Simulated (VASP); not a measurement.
**GaN: elastic constants with LDA**

The system is GaN.

```
Ga N
1.0
     0.00000    2.25350    2.25350
     2.25350    0.00000    2.25350
     2.25350    2.25350    0.00000
Ga N
1 1
Direct
  0.00000 0.00000 0.00000
  0.25000 0.25000 0.25000
```

```json
{
  "Program": "VASP 6.6.1",
  "Task": "elastic constants",
  "Functional": "LDA",
  "Potentials or basis": "VASP PAW LDA potentials, release 64 (Ga_d, N)",
  "Cutoff": "600 eV",
  "k mesh": "7 × 7 × 7",
  "Occupations": "gaussian, width 0.01 eV",
  "Spin": "no spin polarisation",
  "Dipole correction": "no",
  "Ions in elastic constants": "relaxed",
  "Further INCAR settings": "ALGO = Normal; EDIFF = 1e-08; NBANDS = 16; IBRION = 6; POTIM = 0.015; NSW = 1; ISIF = 3"
}
```

| Property | Result |
| --- | --- |
| Elastic constants C11, C12, C44 | 263, 132, 155 GPa |
| Voigt bulk modulus | 176 GPa |
| Highest phonon frequency at Γ, LO-TO splitting left out | 529 cm⁻¹ |

Phonon frequencies in cm⁻¹ (negative: imaginary):
```tsv
q point	frequencies
(0.000, 0.000, 0.000)	0 0 0 529 529 529
```

Elastic tensor in Voigt notation (GPa, in the Cartesian axes of the cell as first typed):
```
263 132 132   0   0   0
132 263 132   0   0   0
132 132 263   0   0   0
  0   0   0 155   0   0
  0   0   0   0 155   0
  0   0   0   0   0 155
```

Clamped-ion elastic tensor (GPa):
```
263 132 132   0   0   0
132 263 132   0   0   0
132 132 263   0   0   0
  0   0   0 188   0   0
  0   0   0   0 188   0
  0   0   0   0   0 188
```

It took 3.7 min on 1 thread of Intel(R) Xeon(R) Platinum 8488C (Sapphire Rapids) (shared host), peak memory 0.21 GiB.

Pressure term: the cell is under a tension of 5.6 GPa (a pressure of −5.6 GPa), the mean of the first three numbers on the first "in kB" line of OUTCAR. By convention, VASP's IBRION = 6 tables give the curvature of the energy in logarithmic strain, while the moduli and stability follow from the slopes of stress against strain. In a stressed cell the two differ by the pressure in the nine constants of the upper-left block (C11, C12, …, C33). So 5.6 GPa was taken from those nine, and the others, such as C44, are unchanged. That makes C11 263 GPa in place of 269, and the Voigt bulk modulus 176 GPa in place of 182.

Caveat: the cell is under stress, which shifts elastic constants.
